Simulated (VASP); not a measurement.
# ZnS (Imm2) in VASP: single point with r2SCAN

Aim: the single point of ZnS with r2SCAN.

Program: VASP 6.6.1. These are calculated values, not measurements. Logs are shortened: lines on timing, memory, paths and dates and some standing lists are left out, and cuts for length are marked.

**1. The cell of the first run**

The structure is orthorhombic, space group Imm2 (No. 44). Conventional cell: a = 3.750 Å, b = 3.826 Å, c = 5.357 Å, α = 90.00°, β = 90.00°, γ = 90.00°. Zn (site symmetry mm2) has 4 S at 2.30 to 2.33 Å within 3.0 Å. S (site symmetry mm2) has 4 Zn at 2.30 to 2.33 Å within 3.0 Å.

**2. Single point, r2SCAN**

POSCAR reads:

```
ZnS
1.0
   -0.0267825907      2.6782590749      2.6782590749
    2.6514764842      0.0000000000      2.6514764842
    2.6782590749      2.6782590749     -0.0267825907
Zn S
1 1
Direct
    0.0000000000      0.0000000000      0.0000000000
    0.7500000000      0.7500000000      0.7500000000
```

INCAR.step1 reads:

```
SYSTEM = ZnS
ALGO = Normal ; EDIFF = 1E-5
ENCUT = 550 ; GGA = PE
GGA_COMPAT = .False. ; ISMEAR = 0
LASPH = .True. ; LCHARG = .False.
LREAL = .False. ; LWAVE = .True.
NBANDS = 16 ; NELM = 120
PREC = Accurate ; SIGMA = 0.05
```

INCAR.step2 reads:

```
SYSTEM = ZnS
ALGO = Normal ; EDIFF = 1E-6
ENCUT = 550 ; GGA_COMPAT = .False.
ISIF = 2 ; ISMEAR = 0
ISTART = 1 ; LASPH = .True.
LCHARG = .True. ; LELF = .True.
LMIXTAU = .True. ; LREAL = .False.
LVHAR = .True. ; LWAVE = .False.
METAGGA = R2SCAN ; NBANDS = 16
NELM = 120 ; PREC = Accurate
SIGMA = 0.05
```

KPOINTS reads:

```
k-points
0
Gamma
  10 10 10
  0 0 0
```

Potentials or basis: VASP PAW PBE potentials, release 64 (Zn, S).

Started as:

```console
$ cat potpaw_PBE.64/Zn/POTCAR potpaw_PBE.64/S/POTCAR > POTCAR
$ cp INCAR.step1 INCAR
$ mpirun -np 1 vasp_std > vasp.out
$ cp INCAR.step2 INCAR
$ mpirun -np 1 vasp_std > vasp.out
```

OUTCAR:

```text
SYSTEM = ZnS
   EDIFF = 1E-6
   ENCUT = 550
   ISIF = 2
   ISMEAR = 0
   ISTART = 1
   LASPH = .True.
   LREAL = .False.
   METAGGA = R2SCAN
   NELM = 120
   PREC = Accurate

 ion  position               nearest neighbor table
   1  0.000  0.000  0.000-   2 2.30   2 2.30   2 2.33   2 2.33
   2  0.750  0.750  0.750-   1 2.30   1 2.30   1 2.33   1 2.33

  LATTYP: Found a body centered orthorhombic cell.
 ALAT       =     3.7497540043
 B/A-ratio  =     1.0202020202
 C/A-ratio  =     1.4284985478

  Lattice vectors:

 A1 = (   2.6782590749,  -2.6782590749,  -0.0267825907)
 A2 = (  -2.6782590749,  -2.6782590749,   0.0267825907)
 A3 = (   0.0267825907,   2.6782590749,  -2.6782590749)

Analysis of symmetry for initial positions (statically):
=====================================================================
 Subroutine PRICEL returns:
 Original cell was already a primitive cell.

 Routine SETGRP: Setting up the symmetry group for a
 body centered orthorhombic supercell.

 Subroutine GETGRP returns: Found  4 space group operations
 (whereof  4 operations were pure point group operations)
 out of a pool of  8 trial point group operations.

The static configuration has the point symmetry C_2v.

Analysis of symmetry for dynamics (positions and initial velocities):
=====================================================================
 Subroutine PRICEL returns:
 Original cell was already a primitive cell.

 Routine SETGRP: Setting up the symmetry group for a
 body centered orthorhombic supercell.

 Subroutine GETGRP returns: Found  4 space group operations
 (whereof  4 operations were pure point group operations)
 out of a pool of  8 trial point group operations.

The dynamic configuration has the point symmetry C_2v.

 Subroutine INISYM returns: Found  4 space group operations
 (whereof  4 operations are pure point group operations),
 and found     1 'primitive' translations

----------------------------------------------------------------------------------------

                                     Primitive cell

  volume of cell :      38.4188

  direct lattice vectors                    reciprocal lattice vectors
    -0.026782591  2.678259075  2.678259075    -0.184840036  0.186688437  0.184840036
     2.651476484  0.000000000  2.651476484     0.188574179 -0.186688437  0.188574179
     2.678259075  2.678259075 -0.026782591     0.184840036  0.186688437 -0.184840036

[... 82 lines left out ...]
   NELM   =    120;   NELMIN=  2; NELMDL=  0     # of ELM steps
   EDIFF  = 0.1E-05   stopping-criterion for ELM
   LREAL  =      F    real-space projection
   EDIFFG = 0.1E-04   stopping-criterion for IOM
   NSW    =      0    number of steps for IOM
   IBRION =     -1    ionic relax: 0-MD 1-quasi-New 2-CG
   NFREE  =      0    steps in history (QN), initial steepest desc. (CG)
   ISIF   =      2    stress and relaxation
   ISYM   =      2    0-nonsym 1-usesym 2-fastsym
   POTIM  = 0.5000    time-step for ionic-motion
   TEBEG  =    0.0;   TEEND  =   0.0 temperature during run
   PSTRESS=    0.0 pullay stress
   NELECT =      18.0000    total number of electrons
   NUPDOWN=      -1.0000    fix difference up-down
   EMIN   =  10.00;   EMAX   =-10.00  energy-range for DOS
   EFERMI =   0.00;   METHOD = LEGACY
   ISMEAR =     0;   SIGMA  =   0.05  broadening in eV -4-tet -1-fermi 0-gaus
   EFERMI_NEDOS =   21; number of points for ismear=-14 and -15
   IALGO  =     38    algorithm
   IMIX   =      4    mixing-type and parameters
     AMIX     =   0.40;   BMIX     =  1.00
     AMIX_MAG =   1.60;   BMIX_MAG =  1.00
  volume/ion in A,a.u.               =      19.21       129.63
  Fermi-wavevector in a.u.,A,eV,Ry     =   1.271503  2.402793 21.996827  1.616721
  Thomas-Fermi vector in A             =   2.404433
   LORBIT       =      0    0 simple, 1 ext, 2 COOP (PROOUT), +10 PAW based schemes
   METAGGA = R2SCAN    functional components
   LHFCALC =     F    Hartree Fock is set to
   AEXX    =    0.0000 exact exchange contribution
   IVDW    =     0    specifies the selected vdW correction
   LEPSILON=     F    determine dielectric tensor
   LRPA    =     F    only Hartree local field effects (RPA)
 non-spin polarized calculation
 Gauss-broadening in eV      SIGMA  =   0.05
  energy-cutoff  :      550.00
  volume of cell :       38.42
 maximum number of plane-waves:      1139
 NGX is ok and might be reduce to    30

 number of electron      18.0000008 magnetization

 Free energy of the ion-electron system (eV)
  ---------------------------------------------------
  ext. energy  EPLUGINS =         0.00000000
  ---------------------------------------------------
  free energy    TOTEN  =       -18.85968388 eV

  energy without entropy =      -18.85968388  energy(sigma->0) =      -18.85968388

 E-fermi :   2.3397     XC(G=0): -10.4193

 val. band max:        2.1254455168   @ k =   0.0000   0.0000   0.0000
 cond. band min:       4.8792442486   @ k =   0.0000   0.0000   0.0000
 fundamental gap:      2.7537987318
 Fermi energy:         2.3397303323

 k-point     1 :       0.0000    0.0000    0.0000
  band No.  band energies     occupation
      1     -11.7870      2.00000
      2      -4.5346      2.00000
      3      -4.5263      2.00000
      4      -4.5175      2.00000
      5      -3.9452      2.00000
      6      -3.9449      2.00000
[... 433 lines left out ...]
      3      -4.3554      2.00000
      4      -4.1962      2.00000
      5      -3.9568      2.00000
      6      -3.8829      2.00000
[... 8 lines left out ...]
     15      16.2593      0.00000
     16      17.4070      0.00000

 [... further k-points ...]

------------------------ aborting loop because EDIFF is reached ----------------------------------------

  FORCE on cell =-STRESS in cart. coord.  units (eV):
  Direction    XX          YY          ZZ          XY          YZ          ZX
  --------------------------------------------------------------------------------------
  -------------------------------------------------------------------------------------
  Total        0.3653182      0.3604022      0.3653182     -0.0000000      0.0000000      0.3697922
  in kB       15.2348290     15.0298186     15.2348290     -0.0000000      0.0000000     15.4214088
  external PRESSURE =      15.1664922 kB  Pullay stress =       0.0000000 kB

 VOLUME and BASIS-vectors are now :
 -----------------------------------------------------------------------------
  energy-cutoff  :      550.00
  volume of cell :       38.42
      direct lattice vectors                 reciprocal lattice vectors
    -0.026782591  2.678259075  2.678259075    -0.184840036  0.186688437  0.184840036
     2.651476484  0.000000000  2.651476484     0.188574179 -0.186688437  0.188574179
     2.678259075  2.678259075 -0.026782591     0.184840036  0.186688437 -0.184840036

 POSITION                                       TOTAL-FORCE (eV/Angst)
 -----------------------------------------------------------------------------------
      0.00000      0.00000      0.00000         0.000000      0.133488      0.000000
      3.97721      4.01739      3.97721        -0.000000     -0.133488     -0.000000
 -----------------------------------------------------------------------------------
    total drift:                                0.000000      0.009661      0.000000

  FREE ENERGIE OF THE ION-ELECTRON SYSTEM (eV)
  ---------------------------------------------------
  free  energy   TOTEN  =       -18.8596838778 eV

  energy  without entropy=      -18.8596838778  energy(sigma->0) =      -18.85968388
```

OSZICAR.step1:

```text
N       E                     dE             d eps       ncg     rms          rms(c)
DAV:   1     0.914839725160E+02    0.91484E+02   -0.92270E+03  5472   0.141E+03
DAV:   2    -0.120608887535E+01   -0.92690E+02   -0.86602E+02  6184   0.268E+02
DAV:   3    -0.719191247304E+01   -0.59858E+01   -0.59596E+01  6872   0.657E+01
DAV:   4    -0.725409551209E+01   -0.62183E-01   -0.62170E-01  6768   0.690E+00
DAV:   5    -0.725480557928E+01   -0.71007E-03   -0.71005E-03  6968   0.712E-01    0.724E+00
DAV:   6    -0.684703524275E+01    0.40777E+00   -0.73808E-01  8320   0.305E+01    0.563E+00
DAV:   7    -0.682564075287E+01    0.21394E-01   -0.26010E-01  6600   0.467E+00    0.282E+00
DAV:   8    -0.682490381753E+01    0.73694E-03   -0.53929E-03  7304   0.974E-01    0.740E-01
DAV:   9    -0.682510651100E+01   -0.20269E-03   -0.13185E-03  6776   0.286E-01    0.939E-02
DAV:  10    -0.682526921352E+01   -0.16270E-03   -0.22033E-04  6952   0.109E-01    0.335E-02
DAV:  11    -0.682526362758E+01    0.55859E-05   -0.28402E-05  6432   0.430E-02
   1 F= -.68252636E+01 E0= -.68252636E+01  d E =-.633563E-11
```

Run time: 12 min. Hardware: 1 thread of Intel Xeon 8259CL, shared host; peak memory 0.25 GiB.

What came out:

```
Free energy            : -18.8597 eV
Pressure               : 1.5 GPa
Largest force          : 0.133 eV/Å
Band gap on the k mesh : 2.75 eV
```

Forces in eV/Å, atoms in the order of the input:
```
Zn   0.000  0.133  0.000
S    0.000 -0.133  0.000
```

Caveat: the PAW data sets were made with another functional, which shifts forces and pressure a little.
